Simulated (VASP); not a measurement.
# Cd4SeS3 (I-42m) in VASP: further runs

Cd4SeS3 is run at these levels: PBE; tasks: single point, relaxation of shape and atoms at fixed volume.

All numbers are computed with VASP 6.6.1; they aren't measurements. Logs are shortened: lines on timing, memory, paths and dates and some standing lists are left out, and cuts for length are marked.

## (1) The cell of the first run

The structure is tetragonal, space group I-42m (No. 121). Conventional cell: a = 5.743 Å, b = 5.743 Å, c = 11.477 Å, α = 90.00°, β = 90.00°, γ = 90.00°. Cd (site symmetry m) has 3 S at 2.46 to 2.47 Å and 1 Se at 2.56 Å within 3.2 Å. Se (site symmetry -42m) has 4 Cd at 2.56 Å within 3.4 Å. Within 3.3 Å of S (site symmetry -4) lie 4 Cd at 2.47 Å. S (site symmetry -42m) has 4 Cd at 2.46 Å within 3.2 Å.

## (2) Single point, PBE (23.66 Å³/atom)

The input, INCAR:

```
SYSTEM = Cd4SeS3
PREC = Accurate ; ENCUT = 520
EDIFF = 1E-6 ; ISMEAR = 0
SIGMA = 0.02 ; LREAL = .FALSE.
LASPH = .TRUE. ; NELM = 100
ALGO = Normal ; ISIF = 2
LWAVE = .FALSE. ; LCHARG = .TRUE.
GGA = PE ; LELF = .TRUE.
LVHAR = .TRUE. ; NBANDS = 46
```

The input, KPOINTS:

```
regular mesh
0
G
  6 6 6
  0 0 0
```

The input, POSCAR:

```
Cd4SeS3
1.0
   -2.8716895773      2.8716895773      5.7384051389
    2.8716895773     -2.8716895773      5.7384051389
    2.8716895773      2.8716895773     -5.7384051389
Cd Se S
4 1 3
Direct
    0.8860401226      0.3705910361      0.0000000000
    0.3705910361      0.8860401226      0.0000000000
    0.1139598774      0.1139598774      0.4845509136
    0.6294089639      0.6294089639      0.5154490864
    0.5000000000      0.5000000000      0.0000000000
    0.7500000000      0.2500000000      0.5000000000
    0.2500000000      0.7500000000      0.5000000000
    0.0000000000      0.0000000000      0.0000000000
```

Potentials or basis: VASP PAW PBE potentials, release 64 (Cd, Se, S).

Started as:

```sh
cat potpaw_PBE.64/Cd/POTCAR potpaw_PBE.64/Se/POTCAR potpaw_PBE.64/S/POTCAR > POTCAR
mpirun -np 1 vasp_std > vasp.out
```

OUTCAR:

```text
SYSTEM = Cd4SeS3
   PREC = Accurate
   ENCUT = 520
   EDIFF = 1E-6
   ISMEAR = 0
   LREAL = .FALSE.
   LASPH = .TRUE.
   NELM = 100
   ISIF = 2
   GGA = PE

 ion  position               nearest neighbor table
   1  0.886  0.371  0.000-   8 2.46   6 2.47   7 2.47   5 2.56
   2  0.371  0.886  0.000-   8 2.46   7 2.47   6 2.47   5 2.56
   3  0.114  0.114  0.485-   8 2.46   7 2.47   6 2.47   5 2.56
   4  0.629  0.629  0.515-   8 2.46   7 2.47   6 2.47   5 2.56
   5  0.500  0.500  0.000-   4 2.56   3 2.56   2 2.56   1 2.56
   6  0.750  0.250  0.500-   3 2.47   1 2.47   2 2.47   4 2.47
   7  0.250  0.750  0.500-   3 2.47   2 2.47   1 2.47   4 2.47
   8  0.000  0.000  0.000-   4 2.46   2 2.46   1 2.46   3 2.46

  LATTYP: Found a body centered tetragonal cell.
 ALAT       =     5.7433791546
 C/A-ratio  =     1.9982679132

  Lattice vectors:

 A1 = (  -2.8716895773,   2.8716895773,   5.7384051389)
 A2 = (   2.8716895773,  -2.8716895773,   5.7384051389)
 A3 = (   2.8716895773,   2.8716895773,  -5.7384051389)

Analysis of symmetry for initial positions (statically):
=====================================================================
 Subroutine PRICEL returns:
 Original cell was already a primitive cell.

 Routine SETGRP: Setting up the symmetry group for a
 body centered tetragonal supercell.

 Subroutine GETGRP returns: Found  8 space group operations
 (whereof  8 operations were pure point group operations)
 out of a pool of 16 trial point group operations.

The static configuration has the point symmetry D_2d.

Analysis of symmetry for dynamics (positions and initial velocities):
=====================================================================
 Subroutine PRICEL returns:
 Original cell was already a primitive cell.

 Routine SETGRP: Setting up the symmetry group for a
 body centered tetragonal supercell.

 Subroutine GETGRP returns: Found  8 space group operations
 (whereof  8 operations were pure point group operations)
 out of a pool of 16 trial point group operations.

The dynamic configuration has the point symmetry D_2d.

 Subroutine INISYM returns: Found  8 space group operations
 (whereof  8 operations are pure point group operations),
 and found     1 'primitive' translations

----------------------------------------------------------------------------------------

                                     Primitive cell

  volume of cell :     189.2894

  direct lattice vectors                    reciprocal lattice vectors
    -2.871689577  2.871689577  5.738405139     0.000000000  0.174113527  0.087132224
     2.871689577 -2.871689577  5.738405139     0.174113527  0.000000000  0.087132224
     2.871689577  2.871689577 -5.738405139     0.174113527  0.174113527  0.000000000

  length of vectors
     7.030113484  7.030113484  7.030113484     0.194698599  0.194698599  0.246233711

  position of ions in fractional coordinates (direct lattice)
     0.886040123  0.370591036  0.000000000
     0.370591036  0.886040123  0.000000000
     0.113959877  0.113959877  0.484550914
     0.629408964  0.629408964  0.515449086
     0.500000000  0.500000000  0.000000000
     0.750000000  0.250000000  0.500000000
     0.250000000  0.750000000  0.500000000
     0.000000000  0.000000000  0.000000000

  ion indices of the primitive-cell ions
   primitive index   ion index
                 1           1
                 2           2
                 3           3
                 4           4
                 5           5
                 6           6
                 7           7
                 8           8

----------------------------------------------------------------------------------------

 KPOINTS: regular mesh

Automatic generation of k-mesh.
 Grid dimensions read from file:
 generate k-points for:    6    6    6

 Generating k-lattice:

  Cartesian coordinates                     Fractional coordinates (reciprocal lattice)
     0.000000000  0.029018921  0.014522037     0.166666667  0.000000000  0.000000000
     0.029018921  0.000000000  0.014522037     0.000000000  0.166666667  0.000000000
     0.029018921  0.029018921  0.000000000     0.000000000  0.000000000  0.166666667

  Length of vectors
     0.032449767  0.032449767  0.041038952

  Shift w.r.t. Gamma in fractional coordinates (k-lattice)
     0.000000000  0.000000000  0.000000000

 Subroutine IBZKPT returns following result:
 ===========================================

 Found     30 irreducible k-points:

 Following reciprocal coordinates:
            Coordinates               Weight
  0.000000  0.000000  0.000000      1.000000
  0.166667  0.000000 -0.000000      8.000000
  0.333333  0.000000 -0.000000      8.000000
  0.500000  0.000000 -0.000000      4.000000
  0.166667  0.166667 -0.000000      8.000000
  0.333333  0.166667 -0.000000     16.000000
[... 16 lines left out ...]
 -0.333333 -0.333333  0.166667      8.000000
 -0.166667 -0.333333  0.166667      8.000000
 [... further k-points ...]
   k-points           NKPTS =     30   k-points in BZ     NKDIM =     30   number of bands    NBANDS=     46
   number of dos      NEDOS =    301   number of ions     NIONS =      8
   total plane-waves  NPLWV = 157464
   dimension x,y,z NGX =    54 NGY =   54 NGZ =   54
   dimension x,y,z NGXF=   108 NGYF=  108 NGZF=  108
   ions per type =               4   1   3
   NGX,Y,Z   is equivalent  to a cutoff of  12.77, 12.77, 12.77 a.u.
   NGXF,Y,Z  is equivalent  to a cutoff of  25.54, 25.54, 25.54 a.u.
 SYSTEM =  Cd4SeS3
   PREC   = accura    normal or accurate (medium, high low for compatibility)
   ISTART =      0    job   : 0-new  1-cont  2-samecut
   ICHARG =      2    charge: 1-file 2-atom 10-const
   ISPIN  =      1    spin polarized calculation?
   LNONCOLLINEAR =      F non collinear calculations
   LSORBIT =      F    spin-orbit coupling
   LASPH  =      T    aspherical Exc in radial PAW
   ENCUT  =  520.0 eV  38.22 Ry    6.18 a.u.  13.07 13.07 13.07*2*pi/ulx,y,z
   NELM   =    100;   NELMIN=  2; NELMDL= -5     # of ELM steps
   EDIFF  = 0.1E-05   stopping-criterion for ELM
   LREAL  =      F    real-space projection
   EDIFFG = 0.1E-04   stopping-criterion for IOM
   NSW    =      0    number of steps for IOM
   IBRION =     -1    ionic relax: 0-MD 1-quasi-New 2-CG
   NFREE  =      0    steps in history (QN), initial steepest desc. (CG)
   ISIF   =      2    stress and relaxation
   ISYM   =      2    0-nonsym 1-usesym 2-fastsym
   POTIM  = 0.5000    time-step for ionic-motion
   TEBEG  =    0.0;   TEEND  =   0.0 temperature during run
   PSTRESS=    0.0 pullay stress
   NELECT =      72.0000    total number of electrons
   NUPDOWN=      -1.0000    fix difference up-down
   EMIN   =  10.00;   EMAX   =-10.00  energy-range for DOS
   EFERMI =   0.00;   METHOD = LEGACY
   ISMEAR =     0;   SIGMA  =   0.02  broadening in eV -4-tet -1-fermi 0-gaus
   EFERMI_NEDOS =   21; number of points for ismear=-14 and -15
   IALGO  =     38    algorithm
   IMIX   =      4    mixing-type and parameters
     AMIX     =   0.40;   BMIX     =  1.00
     AMIX_MAG =   1.60;   BMIX_MAG =  1.00
  volume/ion in A,a.u.               =      23.66       159.67
  Fermi-wavevector in a.u.,A,eV,Ry     =   1.186161  2.241519 19.143093  1.406978
  Thomas-Fermi vector in A             =   2.322339
   LORBIT       =      0    0 simple, 1 ext, 2 COOP (PROOUT), +10 PAW based schemes
   GGA     = PE    functional components
   LHFCALC =     F    Hartree Fock is set to
   AEXX    =    0.0000 exact exchange contribution
   IVDW    =     0    specifies the selected vdW correction
   LEPSILON=     F    determine dielectric tensor
   LRPA    =     F    only Hartree local field effects (RPA)
 non-spin polarized calculation
 Gauss-broadening in eV      SIGMA  =   0.02
  energy-cutoff  :      520.00
  volume of cell :      189.29
 maximum number of plane-waves:      5122
 NGX is ok and might be reduce to    54

 number of electron      71.9999999 magnetization

 Free energy of the ion-electron system (eV)
  ---------------------------------------------------
  ext. energy  EPLUGINS =         0.00000000
  ---------------------------------------------------
  free energy    TOTEN  =       -23.21856296 eV

  energy without entropy =      -23.21856296  energy(sigma->0) =      -23.21856296

 E-fermi :   2.0136     XC(G=0):  -9.4597

 val. band max:        1.9268341112   @ k =   0.0000   0.0000   0.0000
 cond. band min:       3.0887701633   @ k =   0.0000   0.0000   0.0000
 fundamental gap:      1.1619360520
 Fermi energy:         2.0136285128

 k-point     1 :       0.0000    0.0000    0.0000
  band No.  band energies     occupation
      1     -11.0198      2.00000
      2     -10.4042      2.00000
      3     -10.3904      2.00000
      4     -10.3347      2.00000
      5      -6.1913      2.00000
      6      -6.1908      2.00000
[... 38 lines left out ...]
     45       8.2857      0.00000
     46       8.3039      0.00000

 k-point     2 :       0.1667    0.0000   -0.0000
  band No.  band energies     occupation
      1     -10.9664      2.00000
      2     -10.4201      2.00000
      3     -10.4090      2.00000
      4     -10.3505      2.00000
      5      -6.1743      2.00000
      6      -6.1641      2.00000
[... 38 lines left out ...]
     45       8.4940      0.00000
     46       8.5598      0.00000

 k-point     3 :       0.3333    0.0000   -0.0000
  band No.  band energies     occupation
      1     -10.8258      2.00000
      2     -10.4985      2.00000
      3     -10.4342      2.00000
      4     -10.3807      2.00000
      5      -6.1289      2.00000
      6      -6.0973      2.00000
[... 1018 lines left out ...]
     45       8.8500      0.00000
     46       9.0643      0.00000

 k-point    24 :      -0.1667   -0.3333    0.1667
  band No.  band energies     occupation
      1     -10.8880      2.00000
      2     -10.4731      2.00000
      3     -10.4137      2.00000
      4     -10.3668      2.00000
      5      -6.1507      2.00000
      6      -6.1288      2.00000
[... 38 lines left out ...]
     45       8.6837      0.00000
     46       8.8210      0.00000

 [... further k-points ...]

------------------------ aborting loop because EDIFF is reached ----------------------------------------

  FORCE on cell =-STRESS in cart. coord.  units (eV):
  Direction    XX          YY          ZZ          XY          YZ          ZX
  --------------------------------------------------------------------------------------
  -------------------------------------------------------------------------------------
  Total       10.9970403     10.9970403     10.9882493      0.0000000      0.0000000      0.0000000
  in kB       93.0808239     93.0808239     93.0064152      0.0000000      0.0000000      0.0000000
  external PRESSURE =      93.0560210 kB  Pullay stress =       0.0000000 kB

 VOLUME and BASIS-vectors are now :
 -----------------------------------------------------------------------------
  energy-cutoff  :      520.00
  volume of cell :      189.29
      direct lattice vectors                 reciprocal lattice vectors
    -2.871689577  2.871689577  5.738405139     0.000000000  0.174113527  0.087132224
     2.871689577 -2.871689577  5.738405139     0.174113527  0.000000000  0.087132224
     2.871689577  2.871689577 -5.738405139     0.174113527  0.174113527  0.000000000

 POSITION                                       TOTAL-FORCE (eV/Angst)
 -----------------------------------------------------------------------------------
     -1.48021      1.48021      7.21106         0.001833     -0.001833     -0.002792
      1.48021     -1.48021      7.21106        -0.001833      0.001833     -0.002792
      1.39148      1.39148     -1.47265         0.001833      0.001833      0.002792
      1.48021      1.48021      4.26575        -0.001833     -0.001833      0.002792
      0.00000      0.00000      5.73841         0.000000     -0.000000      0.000000
     -0.00000      2.87169      2.86920         0.000000     -0.000000      0.000000
      2.87169     -0.00000      2.86920         0.000000     -0.000000     -0.000000
      0.00000      0.00000      0.00000         0.000000     -0.000000      0.000000
 -----------------------------------------------------------------------------------
    total drift:                               -0.000006     -0.000006     -0.000006

  FREE ENERGIE OF THE ION-ELECTRON SYSTEM (eV)
  ---------------------------------------------------
  free  energy   TOTEN  =       -23.2185629552 eV

  energy  without entropy=      -23.2185629552  energy(sigma->0) =      -23.21856296
```

Wall time 10 min (1 thread of Intel Xeon Platinum 8488C (Sapphire Rapids), shared host); peak memory 0.51 GiB.

What came out:

```
Free energy            : -23.2186 eV
Pressure               : 9.3 GPa
Largest force          : 0.004 eV/Å
Band gap on the k mesh : 1.16 eV
```

Forces in eV/Å, atoms in the order of the input:
```
Cd   0.002 -0.002 -0.003
Cd  -0.002  0.002 -0.003
Cd   0.002  0.002  0.003
Cd  -0.002 -0.002  0.003
Se   0.000  0.000  0.000
S    0.000  0.000  0.000
S    0.000  0.000  0.000
S    0.000  0.000  0.000
```

Levels at points of the mesh, in eV from the valence-band top:
| k point | band 33 | band 34 | band 35 | band 36 | band 37 | band 38 | band 39 | band 40 |
| --- | --- | --- | --- | --- | --- | --- | --- | --- |
| (0.00, 0.00, 0.00) | -2.14 | 0.00 | 0.00 | 0.00 | 1.16 | 3.28 | 4.24 | 5.32 |
| (0.50, 0.00, 0.00) | -1.53 | -1.51 | -0.99 | -0.76 | 3.95 | 3.96 | 4.92 | 5.01 |
| (0.50, 0.50, 0.00) | -0.99 | -0.84 | -0.72 | -0.66 | 2.89 | 3.00 | 4.33 | 4.44 |
| (0.50, 0.50, 0.50) | -1.35 | -1.35 | -1.02 | -1.02 | 3.14 | 3.41 | 3.62 | 3.71 |

Caveat: the cell stands under pressure.

## (3) Single point, PBE (24.47 Å³/atom)

This run uses another cell than the first one, of 24.47 Å³/atom.

The input, INCAR:

```
  PREC = Accurate
  ENCUT = 520
  EDIFF = 1E-6
  ISMEAR = 0
  SIGMA = 0.02
  LREAL = F
  LASPH = T
  NELM = 100
  ALGO = Normal
  ISIF = 2
  LWAVE = F
  LCHARG = F
  GGA = PE
  NBANDS = 46
```

The input, KPOINTS:

```
regular mesh
0
Gamma
  6 6 6
```

The input, POSCAR:

```
Cd4SeS3
1.0
   -2.9037977251      2.9037977251      5.8035294071
    2.9037977251     -2.9037977251      5.8035294071
    2.9037977251      2.9037977251     -5.8035294071
Cd Se S
4 1 3
Direct
    0.8855726201      0.3706887032      0.0000000000
    0.3706887032      0.8855726201      0.0000000000
    0.1144273799      0.1144273799      0.4851160831
    0.6293112968      0.6293112968      0.5148839169
    0.5000000000      0.5000000000      0.0000000000
    0.7500000000      0.2500000000      0.5000000000
    0.2500000000      0.7500000000      0.5000000000
    0.0000000000      0.0000000000      0.0000000000
```

Potentials or basis: VASP PAW PBE potentials, release 64 (Cd, Se, S).

Started as:

```sh
cat potpaw_PBE.64/Cd/POTCAR potpaw_PBE.64/Se/POTCAR potpaw_PBE.64/S/POTCAR > POTCAR
mpirun -np 1 vasp_std > vasp.out
```

Wall time 6.1 min (1 thread of Intel Xeon Platinum 8488C (Sapphire Rapids), shared host); peak memory 0.53 GiB.

Results (log left out):

```
Free energy            : -23.5351 eV
Pressure               : 6.5 GPa
Largest force          : 0.014 eV/Å
Band gap on the k mesh : 1.09 eV
```

Forces in eV/Å, atoms in the order of the input:
```
Cd  -0.007  0.007  0.010
Cd   0.007 -0.007  0.010
Cd  -0.007 -0.007 -0.010
Cd   0.007  0.007 -0.010
Se   0.000  0.000  0.000
S    0.000  0.000  0.000
S    0.000  0.000  0.000
S    0.000  0.000  0.000
```

Levels at points of the mesh, in eV from the valence-band top:
```tsv
k point	band 33	band 34	band 35	band 36	band 37	band 38	band 39	band 40
(0.00, 0.00, 0.00)	-2.01	0.00	0.00	0.00	1.09	3.35	4.22	5.33
(0.50, 0.00, 0.00)	-1.44	-1.42	-0.94	-0.71	3.85	3.88	4.85	4.93
(0.50, 0.50, 0.00)	-0.93	-0.79	-0.68	-0.62	2.86	2.96	4.24	4.33
(0.50, 0.50, 0.50)	-1.27	-1.27	-0.95	-0.95	3.22	3.46	3.58	3.64
```

Caveat: the cell stands under pressure.

## (4) Relaxation of shape and atoms at fixed volume, PBE (25.27 Å³/atom)

This run uses another cell than the first one, of 25.27 Å³/atom.

The input, INCAR:

```
SYSTEM = Cd4SeS3
PREC = Accurate
ENCUT = 600
EDIFF = 1E-6
ISMEAR = 0
SIGMA = 0.02
LREAL = .False.
LASPH = .True.
NELM = 80
ALGO = Normal
ISIF = 4
LWAVE = .False.
LCHARG = .False.
GGA = PE
IBRION = 2
NSW = 50
EDIFFG = -0.01
```

The input, KPOINTS:

```
Automatic mesh
0
Gamma
  6 6 6
  0 0 0
```

POSCAR, as its differences from that of step 3:

```diff
@@ -2,5 +2,5 @@
 1.0
-   -2.9037977251      2.9037977251      5.8035294071
-    2.9037977251     -2.9037977251      5.8035294071
-    2.9037977251      2.9037977251     -5.8035294071
+   -2.9353632169      2.9353632169      5.8666161910
+    2.9353632169     -2.9353632169      5.8666161910
+    2.9353632169      2.9353632169     -5.8666161910
 Cd Se S
```

Started as:

```sh
cat potpaw_PBE.64/Cd/POTCAR potpaw_PBE.64/Se/POTCAR potpaw_PBE.64/S/POTCAR > POTCAR
mpirun -np 1 vasp_std > vasp.out
```

Wall time 6.2 min (1 thread of Intel Xeon 6975P-C (Granite Rapids), shared host); peak memory 0.62 GiB.

Results (log left out):

| Property | Result |
| --- | --- |
| Free energy | -23.7456 eV |
| Pressure after relaxing | 4.0 GPa |
| Band gap on the k mesh | 1.02 eV |

Forces on the atoms (eV/Å):
```
Cd  -0.001  0.001  0.001
Cd   0.001 -0.001  0.001
Cd  -0.001 -0.001 -0.001
Cd   0.001  0.001 -0.001
Se   0.000  0.000  0.000
S    0.000  0.000  0.000
S    0.000  0.000  0.000
S    0.000  0.000  0.000
```

Final structure:
```
Cd Se S
1.0
    -2.93536    2.93536    5.86662
     2.93536   -2.93536    5.86662
     2.93536    2.93536   -5.86662
Cd Se S
4 1 3
Direct
  0.88557 0.37069 0.00000
  0.37069 0.88557 0.00000
  0.11443 0.11443 0.48512
  0.62931 0.62931 0.51488
  0.50000 0.50000 0.00000
  0.75000 0.25000 0.50000
  0.25000 0.75000 0.50000
  0.00000 0.00000 0.00000
```

Levels at points of the mesh, in eV from the valence-band top:
```tsv
k point	band 33	band 34	band 35	band 36	band 37	band 38	band 39	band 40
(0.00, 0.00, 0.00)	-1.90	0.00	0.00	0.00	1.02	3.41	4.19	5.35
(0.50, 0.00, 0.00)	-1.35	-1.34	-0.89	-0.66	3.75	3.78	4.76	4.84
(0.50, 0.50, 0.00)	-0.88	-0.74	-0.63	-0.57	2.81	2.91	4.15	4.23
(0.50, 0.50, 0.50)	-1.20	-1.20	-0.89	-0.89	3.28	3.52	3.53	3.56
```

## (5) The runs side by side

| task | cell | cutoff (eV) | gap on the mesh (eV) | pressure (GPa) |
| --- | --- | --- | --- | --- |
| single point | a = 7.030 Å, angles 131.8, 131.8, 70.6°, 8 atoms, atomic positions A | 520 | 1.16 | 9.3 |
| single point | a = 7.110 Å, angles 131.8, 131.8, 70.6°, 8 atoms, atomic positions B | 520 | 1.09 | 6.5 |
| relaxation of shape and atoms at fixed volume | relaxed from a = 7.187 Å, angles 131.8, 131.8, 70.6°, 8 atoms, atomic positions B | 600 | 1.02 | 4.0 |

Alike in all rows: level PBE; potentials or basis VASP PAW PBE potentials, release 64 (Cd, Se, S); no spin polarisation; k mesh 6 × 6 × 6; smearing gaussian 0.02 eV.

Caveats: the cell stands under pressure (at least some runs).

Total energies depend on the potentials used, so only differences within one code and one set of settings carry meaning.
